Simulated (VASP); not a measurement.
# MoS2 (R-3m) in VASP: notebook

MoS2 is run at these levels: PBE+D3(BJ); tasks: single point.

Everything below comes from runs of VASP 6.6.1. Logs are shortened: lines on timing, memory, paths and dates and some standing lists are left out, and cuts for length are marked.

**1. The cell of the first run**

It takes space group R-3m (No. 166, trigonal). The conventional cell has a = 3.149 Å, b = 3.149 Å, c = 17.944 Å, α = 90.00°, β = 90.00°, γ = 120.00°. Within 3.2 Å of Mo (site symmetry -3m) lie 6 S at 2.42 Å and 6 Mo at 3.15 Å. S (site symmetry 3m) has 3 Mo at 2.42 Å and 6 S at 3.15 Å within 3.2 Å.

**2. Single point, PBE+D3(BJ), collinear spin (17.12 Å³/atom)**

INCAR reads:

```
PREC = Accurate
ENCUT = 520
EDIFF = 1E-7
ISMEAR = 0
SIGMA = 0.05
LREAL = False
LASPH = True
NELM = 150
ALGO = Normal
ISIF = 2
LWAVE = False
LCHARG = True
ISPIN = 2
MAGMOM = 0.05 0 0
LORBIT = 11
LMAXMIX = 4
GGA = PE
IVDW = 12
LELF = True
LVHAR = True
NBANDS = 24
```

KPOINTS reads:

```
Automatic mesh
0
Gamma
  8 8 8
```

POSCAR reads:

```
MoS2
1.0
    1.5746357651      0.9091163829      5.9813004502
   -1.5746357651      0.9091163829      5.9813004502
    0.0000000000     -1.8182327657      5.9813004502
Mo S
1 2
Direct
    0.0000000000      0.0000000000      0.0000000000
    0.7555683589      0.7555683589      0.7555683589
    0.2444316411      0.2444316411      0.2444316411
```

Potentials or basis: VASP PAW PBE potentials, release 64 (Mo_sv, S).

Command:

```sh
cat potpaw_PBE.64/Mo_sv/POTCAR potpaw_PBE.64/S/POTCAR > POTCAR
mpirun -np 1 vasp_std > vasp.out
```

OUTCAR:

```text
PREC = Accurate
   ENCUT = 520
   EDIFF = 1E-7
   ISMEAR = 0
   LREAL = False
   LASPH = True
   NELM = 150
   ISIF = 2
   ISPIN = 2
   LORBIT = 11
   GGA = PE
   IVDW = 12
 IVDW          = 12

 ion  position               nearest neighbor table
   1  0.000  0.000  0.000-   2 2.42   2 2.42   3 2.42   3 2.42   2 2.42   3 2.42
   2  0.756  0.756  0.756-   1 2.42   1 2.42   1 2.42
   3  0.244  0.244  0.244-   1 2.42   1 2.42   1 2.42

  LATTYP: Found a trigonal (rhomboedric) cell.
 ALAT       =     6.2515538441
 COS(alpha) =     0.8731138365

  Lattice vectors:

 A1 = (   1.5746357651,   0.9091163829,   5.9813004502)
 A2 = (  -1.5746357651,   0.9091163829,   5.9813004502)
 A3 = (   0.0000000000,  -1.8182327657,   5.9813004502)

Analysis of symmetry for initial positions (statically):
=====================================================================
 Subroutine PRICEL returns:
 Original cell was already a primitive cell.

 Routine SETGRP: Setting up the symmetry group for a
 trigonal (rhombohedral) supercell.

 Subroutine GETGRP returns: Found 12 space group operations
 (whereof 12 operations were pure point group operations)
 out of a pool of 12 trial point group operations.

The static configuration has the point symmetry D_3d.

Analysis of symmetry for dynamics (positions and initial velocities):
=====================================================================
 Subroutine PRICEL returns:
 Original cell was already a primitive cell.

 Routine SETGRP: Setting up the symmetry group for a
 trigonal (rhombohedral) supercell.

 Subroutine GETGRP returns: Found 12 space group operations
 (whereof 12 operations were pure point group operations)
 out of a pool of 12 trial point group operations.

The dynamic configuration has the point symmetry D_3d.

Analysis of structural, dynamic, and magnetic symmetry:
=====================================================================
 Subroutine PRICEL returns:
 Original cell was already a primitive cell.

 Routine SETGRP: Setting up the symmetry group for a
 trigonal (rhombohedral) supercell.

 Subroutine GETGRP returns: Found 12 space group operations
 (whereof 12 operations were pure point group operations)
 out of a pool of 12 trial point group operations.

The overall configuration has the point symmetry D_3d.

 Subroutine INISYM returns: Found 12 space group operations
 (whereof 12 operations are pure point group operations),
 and found     1 'primitive' translations

----------------------------------------------------------------------------------------

                                     Primitive cell

  volume of cell :      51.3744

  direct lattice vectors                    reciprocal lattice vectors
     1.574635765  0.909116383  5.981300450     0.317533750  0.183328196  0.055729241
    -1.574635765  0.909116383  5.981300450    -0.317533750  0.183328196  0.055729241
     0.000000000 -1.818232766  5.981300450     0.000000000 -0.366656393  0.055729241

  length of vectors
     6.251553844  6.251553844  6.251553844     0.370867441  0.370867441  0.370867441

  position of ions in fractional coordinates (direct lattice)
     0.000000000  0.000000000  0.000000000
     0.755568359  0.755568359  0.755568359
     0.244431641  0.244431641  0.244431641

  ion indices of the primitive-cell ions
   primitive index   ion index
                 1           1
                 2           2
                 3           3

----------------------------------------------------------------------------------------

 KPOINTS: Automatic mesh

Automatic generation of k-mesh.
 Grid dimensions read from file:
 generate k-points for:    8    8    8

 Generating k-lattice:

  Cartesian coordinates                     Fractional coordinates (reciprocal lattice)
     0.039691719  0.022916025  0.006966155     0.125000000  0.000000000  0.000000000
    -0.039691719  0.022916025  0.006966155     0.000000000  0.125000000  0.000000000
     0.000000000 -0.045832049  0.006966155     0.000000000  0.000000000  0.125000000

  Length of vectors
     0.046358430  0.046358430  0.046358430

  Shift w.r.t. Gamma in fractional coordinates (k-lattice)
     0.000000000  0.000000000  0.000000000

 Subroutine IBZKPT returns following result:
 ===========================================

 Found     65 irreducible k-points:

 Following reciprocal coordinates:
            Coordinates               Weight
  0.000000  0.000000  0.000000      1.000000
  0.125000  0.000000 -0.000000      6.000000
  0.250000  0.000000 -0.000000      6.000000
  0.375000  0.000000  0.000000      6.000000
  0.500000  0.000000 -0.000000      3.000000
  0.125000  0.125000 -0.000000      6.000000
[... 16 lines left out ...]
  0.250000  0.125000  0.125000      6.000000
  0.375000  0.125000  0.125000      6.000000
 [... further k-points ...]
   k-points           NKPTS =     65   k-points in BZ     NKDIM =     65   number of bands    NBANDS=     24
   number of dos      NEDOS =    301   number of ions     NIONS =      3
   total plane-waves  NPLWV = 110592
   dimension x,y,z NGX =    48 NGY =   48 NGZ =   48
   dimension x,y,z NGXF=    96 NGYF=   96 NGZF=   96
   ions per type =               1   2
   NGX,Y,Z   is equivalent  to a cutoff of  12.76, 12.76, 12.76 a.u.
   NGXF,Y,Z  is equivalent  to a cutoff of  25.53, 25.53, 25.53 a.u.
 SYSTEM =  unknown system
   PREC   = accura    normal or accurate (medium, high low for compatibility)
   ISTART =      0    job   : 0-new  1-cont  2-samecut
   ICHARG =      2    charge: 1-file 2-atom 10-const
   ISPIN  =      2    spin polarized calculation?
   LNONCOLLINEAR =      F non collinear calculations
   LSORBIT =      F    spin-orbit coupling
   LASPH  =      T    aspherical Exc in radial PAW
   ENCUT  =  520.0 eV  38.22 Ry    6.18 a.u.  11.62 11.62 11.62*2*pi/ulx,y,z
   NELM   =    150;   NELMIN=  2; NELMDL= -5     # of ELM steps
   EDIFF  = 0.1E-06   stopping-criterion for ELM
   LREAL  =      F    real-space projection
   EDIFFG = 0.1E-05   stopping-criterion for IOM
   NSW    =      0    number of steps for IOM
   IBRION =     -1    ionic relax: 0-MD 1-quasi-New 2-CG
   NFREE  =      0    steps in history (QN), initial steepest desc. (CG)
   ISIF   =      2    stress and relaxation
   ISYM   =      2    0-nonsym 1-usesym 2-fastsym
   POTIM  = 0.5000    time-step for ionic-motion
   TEBEG  =    0.0;   TEEND  =   0.0 temperature during run
   PSTRESS=    0.0 pullay stress
   NELECT =      26.0000    total number of electrons
   NUPDOWN=      -1.0000    fix difference up-down
   EMIN   =  10.00;   EMAX   =-10.00  energy-range for DOS
   EFERMI =   0.00;   METHOD = LEGACY
   ISMEAR =     0;   SIGMA  =   0.05  broadening in eV -4-tet -1-fermi 0-gaus
   EFERMI_NEDOS =   21; number of points for ismear=-14 and -15
   IALGO  =     38    algorithm
   IMIX   =      4    mixing-type and parameters
     AMIX     =   0.40;   BMIX     =  1.00
     AMIX_MAG =   1.60;   BMIX_MAG =  1.00
  volume/ion in A,a.u.               =      17.12       115.56
  Fermi-wavevector in a.u.,A,eV,Ry     =   1.304619  2.465373 23.157544  1.702031
  Thomas-Fermi vector in A             =   2.435543
   LORBIT       =     11    0 simple, 1 ext, 2 COOP (PROOUT), +10 PAW based schemes
   GGA     = PE    functional components
   LHFCALC =     F    Hartree Fock is set to
   AEXX    =    0.0000 exact exchange contribution
   IVDW    =    12    specifies the selected vdW correction
   LEPSILON=     F    determine dielectric tensor
   LRPA    =     F    only Hartree local field effects (RPA)
 spin polarized calculation
 Gauss-broadening in eV      SIGMA  =   0.05
  energy-cutoff  :      520.00
  volume of cell :       51.37
 maximum number of plane-waves:      1402
 NGX is ok and might be reduce to    48

 number of electron      26.0000000 magnetization      -0.0000141

 number of electron      26.0000000 magnetization       0.0000097

 Free energy of the ion-electron system (eV)
  ---------------------------------------------------
  ext. energy  EPLUGINS =         0.00000000
  ---------------------------------------------------
  free energy    TOTEN  =       -20.94690468 eV

  energy without entropy =      -20.94452067  energy(sigma->0) =      -20.94571267

 E-fermi :   8.2032     XC(G=0): -11.1321

 val. band max:        8.1927459039   @ k =   0.5000   0.2500   0.0000
 cond. band min:       8.2077403377   @ k =   0.0000   0.0000   0.0000
 fundamental gap:      0.0149944338
 Fermi energy:         8.2031566032

 spin component 1

 k-point     1 :       0.0000    0.0000    0.0000
  band No.  band energies     occupation
      1     -53.5068      1.00000
      2     -27.5853      1.00000
      3     -27.4601      1.00000
      4     -27.4601      1.00000
      5      -6.9530      1.00000
      6      -5.2597      1.00000
[... 16 lines left out ...]
     23      20.4369      0.00000
     24      20.7529      0.00000
[... 598 lines left out ...]
      2     -27.6662      1.00000
      3     -27.5441      1.00000
      4     -27.5075      1.00000
      5      -5.9759      1.00000
      6      -5.0919      1.00000
[... 16 lines left out ...]
     23      19.7512      0.00000
     24      20.4844      0.00000

 [... further k-points ...]

 spin component 2

 k-point     1 :       0.0000    0.0000    0.0000
  band No.  band energies     occupation
      1     -53.5068      1.00000
      2     -27.5853      1.00000
      3     -27.4601      1.00000
      4     -27.4601      1.00000
      5      -6.9530      1.00000
      6      -5.2596      1.00000
[... 16 lines left out ...]
     23      20.4369      0.00000
     24      20.7529      0.00000
[... 598 lines left out ...]
      2     -27.6662      1.00000
      3     -27.5441      1.00000
      4     -27.5075      1.00000
      5      -5.9759      1.00000
      6      -5.0919      1.00000
[... 16 lines left out ...]
     23      19.7512      0.00000
     24      20.4869      0.00000

 [... further k-points ...]

------------------------ aborting loop because EDIFF is reached ----------------------------------------

 Edisp (eV)   -1.32996

 E8    (eV) :    -0.5369

  FORCE on cell =-STRESS in cart. coord.  units (eV):
  Direction    XX          YY          ZZ          XY          YZ          ZX
  --------------------------------------------------------------------------------------
  -------------------------------------------------------------------------------------
  Total      -0.21527    -0.21527    -0.23412     0.00000    -0.00000     0.00000
  in kB      -6.71343    -6.71343    -7.30145     0.00000    -0.00000     0.00000
  external pressure =       -6.91 kB  Pullay stress =        0.00 kB

 VOLUME and BASIS-vectors are now :
 -----------------------------------------------------------------------------
  energy-cutoff  :      520.00
  volume of cell :       51.37
      direct lattice vectors                 reciprocal lattice vectors
     1.574635765  0.909116383  5.981300450     0.317533750  0.183328196  0.055729241
    -1.574635765  0.909116383  5.981300450    -0.317533750  0.183328196  0.055729241
     0.000000000 -1.818232766  5.981300450     0.000000000 -0.366656393  0.055729241

 POSITION                                       TOTAL-FORCE (eV/Angst)
 -----------------------------------------------------------------------------------
      0.00000      0.00000      0.00000        -0.000000      0.000000      0.000000
      0.00000      0.00000     13.55784         0.000000     -0.000000     -0.011429
      0.00000      0.00000      4.38606         0.000000      0.000000      0.011429
 -----------------------------------------------------------------------------------
    total drift:                                0.000000     -0.000000      0.000000

  FREE ENERGIE OF THE ION-ELECTRON SYSTEM (eV)
  ---------------------------------------------------
  free  energy   TOTEN  =       -22.2768646593 eV

  energy  without entropy=      -22.2744806465  energy(sigma->0) =      -22.27567265

 total charge

# of ion       s       p       d       tot
------------------------------------------
    1        2.291   6.217   3.920  12.428
    2        1.370   2.318   0.000   3.688
    3        1.370   2.318   0.000   3.688
--------------------------------------------------
tot          5.030  10.853   3.920  19.803

 magnetization (x)

# of ion       s       p       d       tot
------------------------------------------
    1       -0.000  -0.000  -0.000  -0.000
    2        0.000   0.000   0.000   0.000
    3        0.000   0.000   0.000   0.000
--------------------------------------------------
tot         -0.000  -0.000  -0.000  -0.000
```

It took 5.5 min on 1 thread of AMD EPYC 9R45 (Zen 5), shared host; peak memory 0.43 GiB.

What came out:

* Free energy: -22.2769 eV
* Pressure: -0.7 GPa
* Largest force: 0.011 eV/Å
* Band gap on the k mesh: zero (filled and empty bands overlap)
* Net moment: 0.00 μB per cell
* Valence electrons inside the program's atomic spheres: Mo 12.43; S 3.69
* Dispersion energy per atom: -0.443 eV

Forces in eV/Å, atoms in the order of the input:
```
Mo   0.000  0.000  0.000
S    0.000  0.000 -0.011
S    0.000  0.000  0.011
```

Levels at points of the mesh, in eV from the Fermi level:
Spin up:
```csv
k point,band 9,band 10,band 11,band 12,band 13,band 14,band 15,band 16,band 17,band 18
"(0.00, 0.00, 0.00)",-3.74,-1.48,-1.45,-0.83,-0.83,0.00,0.00,3.17,3.17,6.30
"(0.50, 0.00, 0.00)",-5.37,-4.03,-2.74,-1.97,-1.32,1.29,2.11,3.10,3.96,5.59
"(0.50, 0.50, 0.00)",-4.49,-3.90,-2.82,-2.42,-1.70,1.29,1.78,3.77,4.72,4.92
"(0.50, 0.50, 0.50)",-3.71,-3.71,-0.80,-0.80,-0.18,-0.18,-0.10,3.36,3.36,6.47
```
Spin down:
| k point | band 11 | band 12 | band 13 | band 14 | band 15 | band 16 |
| --- | --- | --- | --- | --- | --- | --- |
| (0.00, 0.00, 0.00) | -1.45 | -0.83 | -0.83 | 0.00 | 0.00 | 3.17 |
| (0.50, 0.00, 0.00) | -2.74 | -1.97 | -1.32 | 1.29 | 2.11 | 3.10 |
| (0.50, 0.50, 0.00) | -2.82 | -2.42 | -1.70 | 1.29 | 1.78 | 3.77 |
| (0.50, 0.50, 0.50) | -0.80 | -0.80 | -0.18 | -0.18 | -0.10 | 3.36 |

Caveat: three body term missing.

[end of part 1 of 2]

The gap in the log of VASP goes by the Fermi energy; the results here count the filled bands.